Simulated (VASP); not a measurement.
# TaN (Fm-3m) in VASP: notebook

TaN is run at these levels: PBE; tasks: single point, relaxation of cell and atoms.

Program: VASP 6.6.1. These are calculated values, not measurements. Logs are shortened: lines on timing, memory, paths and dates and some standing lists are left out, and cuts for length are marked.

**1. The cell of the first run**

It takes space group Fm-3m (No. 225, cubic). The conventional cell has a = 4.276 Å, b = 4.276 Å, c = 4.276 Å, α = 90.00°, β = 90.00°, γ = 90.00°. Within 2.8 Å of Ta (site symmetry m-3m) lie 6 N at 2.14 Å. N (site symmetry m-3m) has 6 Ta at 2.14 Å within 2.8 Å.

**2. Single point, PBE**

The input, INCAR:

```
  PREC = Accurate
  ENCUT = 600
  EDIFF = 1E-6
  ISMEAR = -1
  SIGMA = 0.15
  LREAL = False
  LASPH = True
  NELM = 120
  ALGO = Normal
  ISIF = 2
  LWAVE = False
  LCHARG = False
  GGA = PE
  NBANDS = 15
  GGA_COMPAT = False
```

The input, KPOINTS:

```
regular mesh
0
Gamma
  13 13 13
```

The input, POSCAR:

```
TaN
1.0
    0.0000000000      2.1380214666      2.1380214666
    2.1380214666      0.0000000000      2.1380214666
    2.1380214666      2.1380214666      0.0000000000
Ta N
1 1
Direct
    0.5000000000      0.5000000000      0.5000000000
    0.0000000000      0.0000000000      0.0000000000
```

Potentials or basis: VASP PAW PBE potentials, release 64 (Ta_pv, N).

On the command line:

```bash
cat potpaw_PBE.64/Ta_pv/POTCAR potpaw_PBE.64/N/POTCAR > POTCAR
mpirun -np 1 vasp_std > vasp.out
```

OUTCAR:

```text
PREC = Accurate
   ENCUT = 600
   EDIFF = 1E-6
   ISMEAR = -1
   LREAL = False
   LASPH = True
   NELM = 120
   ISIF = 2
   GGA = PE

 ion  position               nearest neighbor table
   1  0.500  0.500  0.500-   2 2.14   2 2.14   2 2.14   2 2.14   2 2.14   2 2.14
   2  0.000  0.000  0.000-   1 2.14   1 2.14   1 2.14   1 2.14   1 2.14   1 2.14

  LATTYP: Found a face centered cubic cell.
 ALAT       =     4.2760429332

  Lattice vectors:

 A1 = (   0.0000000000,   2.1380214666,   2.1380214666)
 A2 = (   2.1380214666,   0.0000000000,   2.1380214666)
 A3 = (   2.1380214666,   2.1380214666,   0.0000000000)

Analysis of symmetry for initial positions (statically):
=====================================================================
 Subroutine PRICEL returns:
 Original cell was already a primitive cell.

 Routine SETGRP: Setting up the symmetry group for a
 face centered cubic supercell.

 Subroutine GETGRP returns: Found 48 space group operations
 (whereof 48 operations were pure point group operations)
 out of a pool of 48 trial point group operations.

The static configuration has the point symmetry O_h .

Analysis of symmetry for dynamics (positions and initial velocities):
=====================================================================
 Subroutine PRICEL returns:
 Original cell was already a primitive cell.

 Routine SETGRP: Setting up the symmetry group for a
 face centered cubic supercell.

 Subroutine GETGRP returns: Found 48 space group operations
 (whereof 48 operations were pure point group operations)
 out of a pool of 48 trial point group operations.

The dynamic configuration has the point symmetry O_h .

 Subroutine INISYM returns: Found 48 space group operations
 (whereof 48 operations are pure point group operations),
 and found     1 'primitive' translations

----------------------------------------------------------------------------------------

                                     Primitive cell

  volume of cell :      19.5464

  direct lattice vectors                    reciprocal lattice vectors
     0.000000000  2.138021467  2.138021467    -0.233861076  0.233861076  0.233861076
     2.138021467  0.000000000  2.138021467     0.233861076 -0.233861076  0.233861076
     2.138021467  2.138021467  0.000000000     0.233861076  0.233861076 -0.233861076

  length of vectors
     3.023618955  3.023618955  3.023618955     0.405059265  0.405059265  0.405059265

  position of ions in fractional coordinates (direct lattice)
     0.500000000  0.500000000  0.500000000
     0.000000000  0.000000000  0.000000000

  ion indices of the primitive-cell ions
   primitive index   ion index
                 1           1
                 2           2

----------------------------------------------------------------------------------------

 KPOINTS: regular mesh

Automatic generation of k-mesh.
 Grid dimensions read from file:
 generate k-points for:   13   13   13

 Generating k-lattice:

  Cartesian coordinates                     Fractional coordinates (reciprocal lattice)
    -0.017989314  0.017989314  0.017989314     0.076923077  0.000000000  0.000000000
     0.017989314 -0.017989314  0.017989314     0.000000000  0.076923077  0.000000000
     0.017989314  0.017989314 -0.017989314     0.000000000  0.000000000  0.076923077

  Length of vectors
     0.031158405  0.031158405  0.031158405

  Shift w.r.t. Gamma in fractional coordinates (k-lattice)
     0.000000000  0.000000000  0.000000000

 Subroutine IBZKPT returns following result:
 ===========================================

 Found     84 irreducible k-points:

 Following reciprocal coordinates:
            Coordinates               Weight
  0.000000  0.000000  0.000000      1.000000
  0.076923  0.000000  0.000000      8.000000
  0.153846  0.000000  0.000000      8.000000
  0.230769  0.000000  0.000000      8.000000
  0.307692  0.000000  0.000000      8.000000
  0.384615  0.000000  0.000000      8.000000
[... 16 lines left out ...]
  0.384615  0.153846  0.000000     24.000000
  0.461538  0.153846  0.000000     24.000000
 [... further k-points ...]
   k-points           NKPTS =     84   k-points in BZ     NKDIM =     84   number of bands    NBANDS=     15
   number of dos      NEDOS =    301   number of ions     NIONS =      2
   total plane-waves  NPLWV =  13824
   dimension x,y,z NGX =    24 NGY =   24 NGZ =   24
   dimension x,y,z NGXF=    48 NGYF=   48 NGZF=   48
   ions per type =               1   1
   NGX,Y,Z   is equivalent  to a cutoff of  13.20, 13.20, 13.20 a.u.
   NGXF,Y,Z  is equivalent  to a cutoff of  26.39, 26.39, 26.39 a.u.
 SYSTEM =  unknown system
   PREC   = accura    normal or accurate (medium, high low for compatibility)
   ISTART =      0    job   : 0-new  1-cont  2-samecut
   ICHARG =      2    charge: 1-file 2-atom 10-const
   ISPIN  =      1    spin polarized calculation?
   LNONCOLLINEAR =      F non collinear calculations
   LSORBIT =      F    spin-orbit coupling
   LASPH  =      T    aspherical Exc in radial PAW
   ENCUT  =  600.0 eV  44.10 Ry    6.64 a.u.   6.04  6.04  6.04*2*pi/ulx,y,z
   NELM   =    120;   NELMIN=  2; NELMDL= -5     # of ELM steps
   EDIFF  = 0.1E-05   stopping-criterion for ELM
   LREAL  =      F    real-space projection
   EDIFFG = 0.1E-04   stopping-criterion for IOM
   NSW    =      0    number of steps for IOM
   IBRION =     -1    ionic relax: 0-MD 1-quasi-New 2-CG
   NFREE  =      0    steps in history (QN), initial steepest desc. (CG)
   ISIF   =      2    stress and relaxation
   ISYM   =      2    0-nonsym 1-usesym 2-fastsym
   POTIM  = 0.5000    time-step for ionic-motion
   TEBEG  =    0.0;   TEEND  =   0.0 temperature during run
   PSTRESS=    0.0 pullay stress
   NELECT =      16.0000    total number of electrons
   NUPDOWN=      -1.0000    fix difference up-down
   EMIN   =  10.00;   EMAX   =-10.00  energy-range for DOS
   EFERMI =   0.00;   METHOD = LEGACY
   ISMEAR =    -1;   SIGMA  =   0.15  broadening in eV -4-tet -1-fermi 0-gaus
   EFERMI_NEDOS =   21; number of points for ismear=-14 and -15
   IALGO  =     38    algorithm
   IMIX   =      4    mixing-type and parameters
     AMIX     =   0.40;   BMIX     =  1.00
     AMIX_MAG =   1.60;   BMIX_MAG =  1.00
  volume/ion in A,a.u.               =       9.77        65.95
  Fermi-wavevector in a.u.,A,eV,Ry     =   1.531415  2.893954 31.908798  2.345230
  Thomas-Fermi vector in A             =   2.638762
   LORBIT       =      0    0 simple, 1 ext, 2 COOP (PROOUT), +10 PAW based schemes
   GGA     = PE    functional components
   LHFCALC =     F    Hartree Fock is set to
   AEXX    =    0.0000 exact exchange contribution
   IVDW    =     0    specifies the selected vdW correction
   LEPSILON=     F    determine dielectric tensor
   LRPA    =     F    only Hartree local field effects (RPA)
 non-spin polarized calculation
  energy-cutoff  :      600.00
  volume of cell :       19.55
 maximum number of plane-waves:       666
   NGX = 13   NGY = 13   NGZ = 13

 number of electron      15.9999997 magnetization

 Free energy of the ion-electron system (eV)
  ---------------------------------------------------
  ext. energy  EPLUGINS =         0.00000000
  ---------------------------------------------------
  free energy    TOTEN  =       -21.61725647 eV

  energy without entropy =      -21.56714680  energy(sigma->0) =      -21.59220163

 E-fermi :  10.5401     XC(G=0): -13.9105

 val. band max:       10.4442402458   @ k =   0.2308   0.1538   0.0769
 cond. band min:      10.6090737874   @ k =  -0.2308   0.2308   0.0000
 fundamental gap:      0.1648335416
 Fermi energy:        10.5401239481

 k-point     1 :       0.0000    0.0000    0.0000
  band No.  band energies     occupation
      1     -25.0792      2.00000
      2     -25.0792      2.00000
      3     -25.0792      2.00000
      4      -9.0409      2.00000
      5       6.4559      2.00000
      6       6.4559      2.00000
      7       6.4559      2.00000
      8       8.1759      2.00000
      9       8.1759      2.00000
     10       8.1759      2.00000
     11      10.6127      0.76254
     12      10.6127      0.76254
     13      12.8095      0.00000
     14      19.9629      0.00000
     15      23.0934      0.00000

 k-point     2 :       0.0769    0.0000    0.0000
  band No.  band energies     occupation
      1     -25.1533      2.00000
      2     -25.0855      2.00000
      3     -25.0855      2.00000
      4      -8.8705      2.00000
      5       5.6850      2.00000
      6       5.9081      2.00000
      7       5.9081      2.00000
      8       8.4311      2.00000
      9       8.4311      2.00000
     10       8.5309      2.00000
     11      11.2595      0.01640
     12      11.2595      0.01640
     13      13.2295      0.00000
     14      20.4587      0.00000
     15      23.0933      0.00000

 k-point     3 :       0.1538    0.0000    0.0000
  band No.  band energies     occupation
      1     -25.3531      2.00000
      2     -25.1027      2.00000
      3     -25.1027      2.00000
      4      -8.3906      2.00000
      5       4.2587      2.00000
      6       4.9009      2.00000
      7       4.9009      2.00000
      8       9.0035      1.99993
      9       9.0100      1.99993
     10       9.0100      1.99993
     11      12.7204      0.00000
     12      12.7204      0.00000
     13      14.2449      0.00000
     14      21.7808      0.00000
     15      23.0926      0.00000
[... 343 lines left out ...]
 k-point    23 :       0.3846    0.1538    0.0000
  band No.  band energies     occupation
      1     -25.9384      2.00000
      2     -25.2642      2.00000
      3     -25.2522      2.00000
      4      -6.7247      2.00000
      5       1.0893      2.00000
      6       3.1322      2.00000
      7       3.6860      2.00000
      8       8.4741      2.00000
      9      12.5899      0.00000
     10      12.6698      0.00000
     11      15.0995      0.00000
     12      15.5859      0.00000
     13      18.9325      0.00000
     14      22.9989      0.00000
     15      23.3372      0.00000

 k-point    24 :       0.4615    0.1538    0.0000
  band No.  band energies     occupation
      1     -26.0876      2.00000
      2     -25.3131      2.00000
      3     -25.2534      2.00000
      4      -6.2372      2.00000
      5       0.5476      2.00000
      6       2.7462      2.00000
      7       3.1002      2.00000
      8       9.5426      1.99742
      9      13.0550      0.00000
     10      13.1167      0.00000
     11      16.1246      0.00000
     12      16.7541      0.00000
     13      19.1766      0.00000
     14      22.2134      0.00000
     15      23.1258      0.00000

 [... further k-points ...]
[... 5 lines left out ...]
  --------------------------------------------------------------------------------------
  -------------------------------------------------------------------------------------
  Total        5.0284583      5.0284583      5.0284583      0.0000000     -0.0000000      0.0000000
  in kB      412.1727340    412.1727340    412.1727340      0.0000000     -0.0000000      0.0000000
  external PRESSURE =     412.1727340 kB  Pullay stress =       0.0000000 kB

 VOLUME and BASIS-vectors are now :
 -----------------------------------------------------------------------------
  energy-cutoff  :      600.00
  volume of cell :       19.55
      direct lattice vectors                 reciprocal lattice vectors
     0.000000000  2.138021467  2.138021467    -0.233861076  0.233861076  0.233861076
     2.138021467  0.000000000  2.138021467     0.233861076 -0.233861076  0.233861076
     2.138021467  2.138021467  0.000000000     0.233861076  0.233861076 -0.233861076

 POSITION                                       TOTAL-FORCE (eV/Angst)
 -----------------------------------------------------------------------------------
      2.13802      2.13802      2.13802        -0.000000      0.000000     -0.000000
      0.00000      0.00000      0.00000         0.000000     -0.000000      0.000000
 -----------------------------------------------------------------------------------
    total drift:                                0.000000     -0.000000     -0.000000

  FREE ENERGIE OF THE ION-ELECTRON SYSTEM (eV)
  ---------------------------------------------------
  free  energy   TOTEN  =       -21.6172564727 eV

  energy  without entropy=      -21.5671467966  energy(sigma->0) =      -21.59220163
```

It took 19 s on 1 thread of Intel Xeon 8481C, shared host; peak memory 0.16 GiB.

What came out:

| Property | Result |
| --- | --- |
| Free energy | -21.6173 eV |
| Pressure | 41.2 GPa |
| Band gap on the k mesh | zero (bands 8 and 9 overlap by 4.35 eV) |

Caveat: the cell stands under pressure; spin-orbit coupling is left out, which moves the levels of the heavy elements.

**3. Relaxation of cell and atoms, PBE, target pressure 10 GPa, at which the enthalpy is minimised**

This run uses another cell than the first one, of 10.35 Å³/atom.

The input, INCAR:

```
SYSTEM = TaN
ALGO = Normal
EDIFF = 1E-7
EDIFFG = -0.01
ENCUT = 600
GGA = PE
GGA_COMPAT = .FALSE.
IBRION = 2
ISIF = 3
ISMEAR = -1
LASPH = .TRUE.
LCHARG = .FALSE.
LREAL = .FALSE.
LWAVE = .FALSE.
NELM = 120
NELMIN = 4
NSW = 80
PREC = Accurate
PSTRESS = 100.0
SIGMA = 0.15
```

The input, KPOINTS:

```
k-points
0
G
  13 13 13
  0 0 0
```

The input, POSCAR:

```
TaN
1.0
    0.0000000000      2.1790000000      2.1790000000
    2.1790000000      0.0000000000      2.1790000000
    2.1790000000      2.1790000000      0.0000000000
Ta N
1 1
Direct
    0.5000000000      0.5000000000      0.5000000000
    0.0000000000      0.0000000000      0.0000000000
```

Potentials or basis: VASP PAW PBE potentials, release 64 (Ta_pv, N).

On the command line:

```bash
cat potpaw_PBE.64/Ta_pv/POTCAR potpaw_PBE.64/N/POTCAR > POTCAR
mpirun -np 1 vasp_std > vasp.out
```

Run time: 58 s. Hardware: 1 thread of Intel Xeon (Emerald Rapids), shared host; peak memory 0.19 GiB.

It converged, with:

| Item | Value |
| --- | --- |
| Free energy | -21.8427 eV |
| Relaxed volume | 10.50 Å³/atom |
| Relaxed cell | a = 3.097 Å, b = 3.097 Å, c = 3.097 Å, α = 60.00°, β = 60.00°, γ = 60.00° |
| Space group after relaxing (to 0.1 Å) | Fm-3m (No. 225) |
| Energy change on relaxing (the run minimises the enthalpy) | -12.3 meV/atom |
| Ionic steps | 3 |
| Pressure after relaxing | 9.9 GPa |
| Band gap on the k mesh | zero (bands 8 and 9 overlap by 3.93 eV) |

The path:
| step | energy change (eV) | largest force (eV/Å) | pressure (GPa) | volume (Å³) |
| --- | --- | --- | --- | --- |
| 1 | 0.0000 | 0.0000 | 15.66 | 20.69 |
| 2 | -0.0410 | 0.0000 | -2.97 | 21.81 |
| 3 | -0.0247 | 0.0000 | 9.93 | 21.00 |

Final structure:
```
CELL_PARAMETERS angstrom
0.00000 2.18984 2.18984
2.18984 0.00000 2.18984
2.18984 2.18984 0.00000
ATOMIC_POSITIONS crystal
Ta 0.50000 0.50000 0.50000
N 0.00000 0.00000 0.00000
```

Levels at points of the mesh, in eV from the Fermi level:
```tsv
k point	band 5	band 6	band 7	band 8	band 9	band 10	band 11	band 12
(0.00, 0.00, 0.00)	-3.87	-3.87	-3.87	-2.15	-2.15	-2.15	0.06	0.06
```

Caveat: the cell is relaxed towards a set pressure, so the run minimises the enthalpy, not the energy; the highest band is partly filled, so the run has too few bands; spin-orbit coupling is left out, which moves the levels of the heavy elements.

**4. Relaxation of cell and atoms, PBE, target pressure 30 GPa, at which the enthalpy is minimised**

This run uses another cell than the first one, of 10.35 Å³/atom.

The input, INCAR:

```
  PREC = Accurate
  ENCUT = 600
  EDIFF = 1E-7
  ISMEAR = -1
  SIGMA = 0.15
  LREAL = F
  LASPH = T
  NELM = 120
  ALGO = Normal
  ISIF = 3
  LWAVE = F
  LCHARG = F
  GGA = PE
  IBRION = 2
  NSW = 80
  EDIFFG = -0.01
  PSTRESS = 300.0
  GGA_COMPAT = F
  NELMIN = 4
```

The input, KPOINTS:

```
Automatic mesh
0
Gamma
  13 13 13
```

POSCAR is that of step 3.

On the command line:

```bash
cat potpaw_PBE.64/Ta_pv/POTCAR potpaw_PBE.64/N/POTCAR > POTCAR
mpirun -np 1 vasp_std > vasp.out
```

It took 99 s on 1 thread of Intel Xeon 8481C, shared host; peak memory 0.19 GiB.

It converged, with:

| Quantity | Value |
| --- | --- |
| Free energy | -21.7222 eV |
| Relaxed volume | 10.01 Å³/atom |
| Relaxed cell | a = 3.047 Å, b = 3.047 Å, c = 3.047 Å, α = 60.00°, β = 60.00°, γ = 60.00° |
| Space group after relaxing (to 0.1 Å) | Fm-3m (No. 225) |
| Energy change on relaxing (the run minimises the enthalpy) | +47.9 meV/atom |
| Ionic steps | 4 |
| Pressure after relaxing | 29.9 GPa |
| Band gap on the k mesh | zero (bands 8 and 9 overlap by 4.21 eV) |

The path:
```tsv
step	energy change (eV)	largest force (eV/Å)	pressure (GPa)	volume (Å³)
1	0.0000	0.0000	15.66	20.69
2	0.7941	0.0000	88.63	18.04
3	0.0912	0.0000	29.36	20.04
4	0.0958	0.0000	29.92	20.01
```

Final structure:
```xyz
2
Lattice="0.0000 2.1549 2.1549 2.1549 0.0000 2.1549 2.1549 2.1549 0.0000" Properties=species:S:1:pos:R:3 pbc="T T T"
Ta    2.1549    2.1549    2.1549
N     2.1549    2.1549    0.0000
```

Levels at points of the mesh, in eV from the Fermi level:
```csv
k point,band 5,band 6,band 7,band 8,band 9,band 10,band 11,band 12
"(0.00, 0.00, 0.00)",-4.02,-4.02,-4.02,-2.29,-2.29,-2.29,0.07,0.07
```

Caveat: the cell is relaxed towards a set pressure, so the run minimises the enthalpy, not the energy; the highest band is partly filled, so the run has too few bands; spin-orbit coupling is left out, which moves the levels of the heavy elements.

**5. Overview**

```tsv
task	cell	gap on the mesh (eV)	pressure (GPa)
single point	a = 3.024 Å, angles 60.0°, 2 atoms	none	41.2
relaxation of cell and atoms	relaxed to 10 GPa from a = 3.082 Å, angles 60.0°, 2 atoms	none	9.9
relaxation of cell and atoms	relaxed to 30 GPa from a = 3.082 Å, angles 60.0°, 2 atoms	none	29.9
```

Alike in all rows: level PBE; potentials or basis VASP PAW PBE potentials, release 64 (Ta_pv, N); no spin polarisation; k mesh 13 × 13 × 13; cutoff (eV) 600; smearing fermi-dirac 0.15 eV.

Caveats: spin-orbit coupling is left out, which moves the levels of the heavy elements; the cell is relaxed towards a set pressure, so the run minimises the enthalpy, not the energy (at least some runs); the highest band is partly filled, so the run has too few bands (at least some runs); the cell stands under pressure (at least some runs).

Absolute energies hang on the potentials; compare differences alone.

The gap in the log of VASP goes by the Fermi energy; the results here count the filled bands.